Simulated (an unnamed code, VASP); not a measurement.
**One calculation of Al3InSb4, two programs**

```
Al In Sb
1.0
     6.32220    0.00000    0.00000
     0.00000    6.32220    0.00000
    -3.16110   -3.16110    6.31680
Al In Sb
3 1 4
Direct
  0.50000 0.50000 0.00000
  0.75000 0.25000 0.50000
  0.25000 0.75000 0.50000
  0.00000 0.00000 0.00000
  0.86843 0.86843 0.25880
  0.39038 0.39038 0.25880
  0.60962 0.13157 0.74120
  0.13157 0.60962 0.74120
```

Alike in both runs: task single point; functional PBE; k mesh 4 × 4 × 4; occupations gaussian, width 0.1 eV; no spin polarisation.

|  | VASP | unnamed code |
| --- | --- | --- |
| version | VASP 6.6.1 | unnamed code |
| potentials or method | VASP PAW PBE potentials, release 64 (Al, In_d, Sb) | scalar-relativistic, plane waves, PAW |
| plane-wave cutoff (eV) | 520 | 420 |
| valence electrons in the cell | 42 | 82 |

The unnamed code gave:

```
gap on the k mesh at the Fermi level (eV) : 0.79
least direct gap on the mesh (eV)         : 0.79
pressure (GPa)                            : 0.0
rms of the force components (eV/Å)        : 0.000
```

Problem. What did VASP give for the same quantities?

Solution. gap on the k mesh at the Fermi level (eV): 0.79; least direct gap on the mesh (eV): 0.79; pressure (GPa): 0.1; rms of the force components (eV/Å): 0.005.

Atom by atom the forces differ by 0.006 eV/Å (rms over components). VASP's potentials hold 42 valence electrons a cell and the unnamed code's 82, so a difference there can come from the potentials and not from the codes.

Spin-orbit coupling is off throughout.

Time and hardware:

|  | VASP | unnamed code |
| --- | --- | --- |
| wall time | not given | 2.8 s |
| run on | 1 core | 4 threads |
| processor | Intel Xeon 6975P-C (Granite Rapids) | Arm Neoverse V2 |
| launch command | `mpirun -np 1 vasp_std > vasp.out` | `dft run input.yaml --threads 4 --pin off --max-ram 8192MiB --backend cpu --events-out ev --progress --plain --runs-dir out` |

Each time is that of a single run on a host shared with other jobs, which can slow it. A run may also have computed things that aren't shown. The unnamed code was a development build.
